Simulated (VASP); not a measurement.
# CrBr (C2/c) in VASP: notebook

CrBr is run at these levels: PBE; tasks: single point.

All numbers are computed with VASP 6.6.1; they aren't measurements. Logs are shortened: lines on timing, memory, paths and dates and some standing lists are left out, and cuts for length are marked.

## 1. The cell of the first run

Symmetry: C2/c, No. 15, monoclinic system. Conventional cell: a = 4.261 Å, b = 6.585 Å, c = 6.781 Å, α = 90.00°, β = 101.60°, γ = 90.00°. Within 3.6 Å of Cr (site symmetry -1) lie 6 Br at 2.70 to 3.20 Å and 2 Cr at 3.39 Å. Br (site symmetry 2) has 6 Cr at 2.70 to 3.20 Å and 12 Br at 3.74 to 4.45 Å within 4.5 Å.

## 2. Single point, PBE

Contents of INCAR:

```
SYSTEM = CrBr
PREC = Accurate
ENCUT = 500
EDIFF = 1E-6
ISMEAR = 0
SIGMA = 0.1
LREAL = .FALSE.
LASPH = .TRUE.
NELM = 120
ALGO = Normal
ISIF = 2
LWAVE = .FALSE.
LCHARG = .FALSE.
GGA = PE
NBANDS = 27
GGA_COMPAT = .FALSE.
```

Contents of KPOINTS:

```
regular mesh
0
G
  5 5 3
  0 0 0
```

Contents of POSCAR:

```
CrBr
1.0
    2.1302820000      3.2923050000      0.0000000000
    2.1302820000     -3.2923050000      0.0000000000
    1.3634250000      0.0000000000     -6.6421040000
Cr Br
2 2
Direct
    0.0000000000      0.0000000000      0.0000000000
    0.0000000000      0.0000000000      0.5000000000
    0.3200000000      0.6800000000      0.7500000000
    0.6800000000      0.3200000000      0.2500000000
```

Potentials or basis: VASP PAW PBE potentials, release 64 (Cr_pv, Br).

Command:

```sh
> cat potpaw_PBE.64/Cr_pv/POTCAR potpaw_PBE.64/Br/POTCAR > POTCAR
> mpirun -np 1 vasp_std > vasp.out
```

OUTCAR:

```text
SYSTEM = CrBr
   PREC = Accurate
   ENCUT = 500
   EDIFF = 1E-6
   ISMEAR = 0
   LREAL = .FALSE.
   LASPH = .TRUE.
   NELM = 120
   ISIF = 2
   GGA = PE

 ion  position               nearest neighbor table
   1  0.000  0.000  0.000-   3 2.70   4 2.70   3 2.71   4 2.71
   2  0.000  0.000  0.500-   3 2.70   4 2.70   4 2.71   3 2.71
   3  0.320  0.680  0.750-   1 2.70   2 2.70   2 2.71   1 2.71
   4  0.680  0.320  0.250-   1 2.70   2 2.70   1 2.71   2 2.71

  LATTYP: Found a base centered monoclinic cell.
 ALAT       =     4.2605640000
 B/A-ratio  =     1.5454784859
 C/A-ratio  =     1.5914783461
 COS(beta)  =    -0.2010774762

  Lattice vectors:

 A1 = (  -2.1302820000,  -3.2923050000,   0.0000000000)
 A2 = (  -2.1302820000,   3.2923050000,   0.0000000000)
 A3 = (   1.3634250000,   0.0000000000,  -6.6421040000)

Analysis of symmetry for initial positions (statically):
=====================================================================
 Subroutine PRICEL returns:
 Original cell was already a primitive cell.

 Routine SETGRP: Setting up the symmetry group for a
 base centered monoclinic supercell.

 Subroutine GETGRP returns: Found  4 space group operations
 (whereof  2 operations were pure point group operations)
 out of a pool of  4 trial point group operations.

The static configuration has the point symmetry S_2 .
 The point group associated with its full space group is C_2h.

Analysis of symmetry for dynamics (positions and initial velocities):
=====================================================================
 Subroutine PRICEL returns:
 Original cell was already a primitive cell.

 Routine SETGRP: Setting up the symmetry group for a
 base centered monoclinic supercell.

 Subroutine GETGRP returns: Found  4 space group operations
 (whereof  2 operations were pure point group operations)
 out of a pool of  4 trial point group operations.

The dynamic configuration has the point symmetry S_2 .
 The point group associated with its full space group is C_2h.

 Subroutine INISYM returns: Found  4 space group operations
 (whereof  2 operations are pure point group operations),
 and found     1 'primitive' translations

----------------------------------------------------------------------------------------

                                     Primitive cell

  volume of cell :      93.1693

  direct lattice vectors                    reciprocal lattice vectors
     2.130282000  3.292305000  0.000000000     0.234710710  0.151869283  0.048179078
     2.130282000 -3.292305000  0.000000000     0.234710710 -0.151869283  0.048179078
     1.363425000  0.000000000 -6.642104000     0.000000000  0.000000000 -0.150554704

  length of vectors
     3.921399446  3.921399446  6.780595348     0.283680489  0.283680489  0.150554704

  position of ions in fractional coordinates (direct lattice)
     0.000000000  0.000000000  0.000000000
     0.000000000  0.000000000  0.500000000
     0.320000000  0.680000000  0.750000000
     0.680000000  0.320000000  0.250000000

  ion indices of the primitive-cell ions
   primitive index   ion index
                 1           1
                 2           2
                 3           3
                 4           4

----------------------------------------------------------------------------------------

 KPOINTS: regular mesh

Automatic generation of k-mesh.
 Grid dimensions read from file:
 generate k-points for:    5    5    3

 Generating k-lattice:

  Cartesian coordinates                     Fractional coordinates (reciprocal lattice)
     0.046942142  0.030373857  0.009635816     0.200000000  0.000000000  0.000000000
     0.046942142 -0.030373857  0.009635816     0.000000000  0.200000000  0.000000000
     0.000000000  0.000000000 -0.050184901     0.000000000  0.000000000  0.333333333

  Length of vectors
     0.056736098  0.056736098  0.050184901

  Shift w.r.t. Gamma in fractional coordinates (k-lattice)
     0.000000000  0.000000000  0.000000000

 Subroutine IBZKPT returns following result:
 ===========================================

 Found     24 irreducible k-points:

 Following reciprocal coordinates:
            Coordinates               Weight
  0.000000  0.000000  0.000000      1.000000
  0.200000  0.000000 -0.000000      4.000000
  0.400000  0.000000  0.000000      4.000000
  0.200000  0.200000 -0.000000      2.000000
  0.400000  0.200000  0.000000      4.000000
 -0.400000  0.200000  0.000000      4.000000
[... 16 lines left out ...]
 -0.200000 -0.400000  0.333333      4.000000
 -0.200000 -0.200000  0.333333      2.000000
   k-points           NKPTS =     24   k-points in BZ     NKDIM =     24   number of bands    NBANDS=     27
   number of dos      NEDOS =    301   number of ions     NIONS =      4
   total plane-waves  NPLWV =  45000
   dimension x,y,z NGX =    30 NGY =   30 NGZ =   50
   dimension x,y,z NGXF=    60 NGYF=   60 NGZF=  100
   ions per type =               2   2
   NGX,Y,Z   is equivalent  to a cutoff of  12.72, 12.72, 12.26 a.u.
   NGXF,Y,Z  is equivalent  to a cutoff of  25.44, 25.44, 24.52 a.u.
 SYSTEM =  CrBr
   PREC   = accura    normal or accurate (medium, high low for compatibility)
   ISTART =      0    job   : 0-new  1-cont  2-samecut
   ICHARG =      2    charge: 1-file 2-atom 10-const
   ISPIN  =      1    spin polarized calculation?
   LNONCOLLINEAR =      F non collinear calculations
   LSORBIT =      F    spin-orbit coupling
   LASPH  =      T    aspherical Exc in radial PAW
   ENCUT  =  500.0 eV  36.75 Ry    6.06 a.u.   7.15  7.15 12.36*2*pi/ulx,y,z
   NELM   =    120;   NELMIN=  2; NELMDL= -5     # of ELM steps
   EDIFF  = 0.1E-05   stopping-criterion for ELM
   LREAL  =      F    real-space projection
   EDIFFG = 0.1E-04   stopping-criterion for IOM
   NSW    =      0    number of steps for IOM
   IBRION =     -1    ionic relax: 0-MD 1-quasi-New 2-CG
   NFREE  =      0    steps in history (QN), initial steepest desc. (CG)
   ISIF   =      2    stress and relaxation
   ISYM   =      2    0-nonsym 1-usesym 2-fastsym
   POTIM  = 0.5000    time-step for ionic-motion
   TEBEG  =    0.0;   TEEND  =   0.0 temperature during run
   PSTRESS=    0.0 pullay stress
   NELECT =      38.0000    total number of electrons
   NUPDOWN=      -1.0000    fix difference up-down
   EMIN   =  10.00;   EMAX   =-10.00  energy-range for DOS
   EFERMI =   0.00;   METHOD = LEGACY
   ISMEAR =     0;   SIGMA  =   0.10  broadening in eV -4-tet -1-fermi 0-gaus
   EFERMI_NEDOS =   21; number of points for ismear=-14 and -15
   IALGO  =     38    algorithm
   IMIX   =      4    mixing-type and parameters
     AMIX     =   0.40;   BMIX     =  1.00
     AMIX_MAG =   1.60;   BMIX_MAG =  1.00
  volume/ion in A,a.u.               =      23.29       157.18
  Fermi-wavevector in a.u.,A,eV,Ry     =   1.214074  2.294267 20.054650  1.473975
  Thomas-Fermi vector in A             =   2.349505
   LORBIT       =      0    0 simple, 1 ext, 2 COOP (PROOUT), +10 PAW based schemes
   GGA     = PE    functional components
   LHFCALC =     F    Hartree Fock is set to
   AEXX    =    0.0000 exact exchange contribution
   IVDW    =     0    specifies the selected vdW correction
   LEPSILON=     F    determine dielectric tensor
   LRPA    =     F    only Hartree local field effects (RPA)
 non-spin polarized calculation
 Gauss-broadening in eV      SIGMA  =   0.10
  energy-cutoff  :      500.00
  volume of cell :       93.17
 maximum number of plane-waves:      2377
 NGX is ok and might be reduce to    30
   NGX = 15   NGY = 15   NGZ = 25

 number of electron      38.0000007 magnetization

 Free energy of the ion-electron system (eV)
  ---------------------------------------------------
  ext. energy  EPLUGINS =         0.00000000
  ---------------------------------------------------
  free energy    TOTEN  =       -16.89368380 eV

  energy without entropy =      -16.79364351  energy(sigma->0) =      -16.84366365

 E-fermi :   5.1500     XC(G=0):  -9.7284

 val. band max:        5.1461460514   @ k =   0.0000   0.0000   0.3333
 cond. band min:       5.1528145146   @ k =   0.4000   0.2000   0.0000
 fundamental gap:      0.0066684632
 Fermi energy:         5.1500339366

 k-point     1 :       0.0000    0.0000    0.0000
  band No.  band energies     occupation
      1     -37.8090      2.00000
      2     -37.7880      2.00000
      3     -37.7186      2.00000
      4     -37.7167      2.00000
      5     -37.6428      2.00000
      6     -37.6401      2.00000
[... 19 lines left out ...]
     26       6.8901      0.00000
     27       9.9791      0.00000

 k-point     2 :       0.2000    0.0000   -0.0000
  band No.  band energies     occupation
      1     -37.8087      2.00000
      2     -37.7880      2.00000
      3     -37.7197      2.00000
      4     -37.7175      2.00000
      5     -37.6436      2.00000
      6     -37.6407      2.00000
[... 19 lines left out ...]
     26       8.1297      0.00000
     27       9.3507      0.00000

 k-point     3 :       0.4000    0.0000    0.0000
  band No.  band energies     occupation
      1     -37.8083      2.00000
      2     -37.7881      2.00000
      3     -37.7221      2.00000
      4     -37.7183      2.00000
      5     -37.6449      2.00000
      6     -37.6416      2.00000
[... 19 lines left out ...]
     26       8.2479      0.00000
     27       8.7114      0.00000

 k-point     4 :       0.2000    0.2000   -0.0000
  band No.  band energies     occupation
      1     -37.8084      2.00000
      2     -37.7881      2.00000
      3     -37.7205      2.00000
      4     -37.7187      2.00000
      5     -37.6444      2.00000
      6     -37.6417      2.00000
[... 19 lines left out ...]
     26       8.3610      0.00000
     27       9.6165      0.00000
[... 516 lines left out ...]
      4     -37.7218      2.00000
      5     -37.6445      2.00000
      6     -37.6431      2.00000
[... 19 lines left out ...]
     26       8.6150      0.00000
     27       8.9788      0.00000

 k-point    23 :      -0.2000   -0.4000    0.3333
  band No.  band energies     occupation
      1     -37.8030      2.00000
      2     -37.7930      2.00000
      3     -37.7223      2.00000
      4     -37.7199      2.00000
      5     -37.6447      2.00000
      6     -37.6428      2.00000
[... 19 lines left out ...]
     26       8.0759      0.00000
     27       8.9736      0.00000

 k-point    24 :      -0.2000   -0.2000    0.3333
  band No.  band energies     occupation
      1     -37.8030      2.00000
      2     -37.7932      2.00000
      3     -37.7201      2.00000
      4     -37.7190      2.00000
      5     -37.6439      2.00000
      6     -37.6425      2.00000
[... 19 lines left out ...]
     26       8.0947      0.00000
     27       9.6464      0.00000

------------------------ aborting loop because EDIFF is reached ----------------------------------------

  FORCE on cell =-STRESS in cart. coord.  units (eV):
  Direction    XX          YY          ZZ          XY          YZ          ZX
  --------------------------------------------------------------------------------------
  -------------------------------------------------------------------------------------
  Total       -5.1279463     -7.4609033     -8.4631807      0.0000000      0.0000000     -0.9318454
  in kB      -88.1822592   -128.3007416   -145.5363131      0.0000000      0.0000000    -16.0243941
  external PRESSURE =    -120.6731046 kB  Pullay stress =       0.0000000 kB

 VOLUME and BASIS-vectors are now :
 -----------------------------------------------------------------------------
  energy-cutoff  :      500.00
  volume of cell :       93.17
      direct lattice vectors                 reciprocal lattice vectors
     2.130282000  3.292305000  0.000000000     0.234710710  0.151869283  0.048179078
     2.130282000 -3.292305000  0.000000000     0.234710710 -0.151869283  0.048179078
     1.363425000  0.000000000 -6.642104000     0.000000000  0.000000000 -0.150554704

 POSITION                                       TOTAL-FORCE (eV/Angst)
 -----------------------------------------------------------------------------------
      0.00000      0.00000      0.00000         0.000000     -0.000000     -0.000000
      0.68171      0.00000     -3.32105         0.000000     -0.000000     -0.000000
      3.15285     -1.18523     -4.98158        -0.000000     -0.180620     -0.000000
      2.47114      1.18523     -1.66053        -0.000000      0.180620      0.000000
 -----------------------------------------------------------------------------------
    total drift:                               -0.000000      0.000000     -0.000000

  FREE ENERGIE OF THE ION-ELECTRON SYSTEM (eV)
  ---------------------------------------------------
  free  energy   TOTEN  =       -16.8936838000 eV

  energy  without entropy=      -16.7936435073  energy(sigma->0) =      -16.84366365
```

Wall time 60 s (1 thread of Intel Xeon (Emerald Rapids), shared host); peak memory 0.22 GiB.

Results:

* Free energy: -16.8937 eV
* Pressure: -12.1 GPa
* Largest force: 0.181 eV/Å
* Band gap on the k mesh: zero (bands 19 and 20 overlap by 0.32 eV)

Forces in eV/Å, atoms in the order of the input:
```
Cr   0.000  0.000  0.000
Cr   0.000  0.000  0.000
Br   0.000 -0.181  0.000
Br   0.000  0.181  0.000
```

Levels at points of the mesh, in eV from the Fermi level:
```tsv
k point	band 16	band 17	band 18	band 19	band 20	band 21	band 22	band 23
(0.00, 0.00, 0.00)	-1.01	-0.70	-0.46	-0.43	-0.26	0.03	0.34	0.64
```

Caveat: the stress differs along the axes, from -15 to -9 GPa; the run has no spin polarisation; semilocal functionals often make such compounds metallic where correlation or magnetic order opens a gap, which also shifts bond lengths. Spin polarisation is off, so any magnetic state and its effect on volume and gap are missing.

## 3. Single point, PBE

Contents of INCAR:

```
PREC = Accurate
ENCUT = 500
EDIFF = 1E-6
ISMEAR = 0
SIGMA = 0.0148
LREAL = False
LASPH = True
NELM = 120
ALGO = Normal
ISIF = 2
LWAVE = False
LCHARG = False
GGA = PE
NBANDS = 27
GGA_COMPAT = False
```

Contents of KPOINTS:

```
regular mesh
0
Gamma
  5 5 3
```

POSCAR is that of step 2.

Potentials or basis: VASP PAW PBE potentials, release 64 (Cr_pv, Br).

Command:

```sh
> cat potpaw_PBE.64/Cr_pv/POTCAR potpaw_PBE.64/Br/POTCAR > POTCAR
> mpirun -np 1 vasp_std > vasp.out
```

Run time: 67 s. Hardware: 1 thread of Intel Xeon (Emerald Rapids), shared host; peak memory 0.22 GiB.

It converged, with:

- Free energy: -16.8414 eV
- Pressure: -12.2 GPa
- Largest force: 0.185 eV/Å
- Band gap on the k mesh: zero (bands 19 and 20 overlap by 0.31 eV)

Forces on the atoms (eV/Å):
```
Cr   0.000  0.000  0.000
Cr   0.000  0.000  0.000
Br   0.000 -0.185  0.000
Br   0.000  0.185  0.000
```

Stress tensor (GPa, compression positive):
```
 -8.88   0.00  -1.68
  0.00 -12.97   0.00
 -1.68   0.00 -14.73
```

Levels at points of the mesh, in eV from the Fermi level:
```tsv
k point	band 17	band 18	band 19	band 20	band 21	band 22
(0.00, 0.00, 0.00)	-0.70	-0.47	-0.43	-0.26	0.03	0.34
```

Caveat: the stress differs along the axes, from -15 to -9 GPa; the run has no spin polarisation; semilocal functionals often make such compounds metallic where correlation or magnetic order opens a gap, which also shifts bond lengths. Spin polarisation is off, so any magnetic state and its effect on volume and gap are missing.
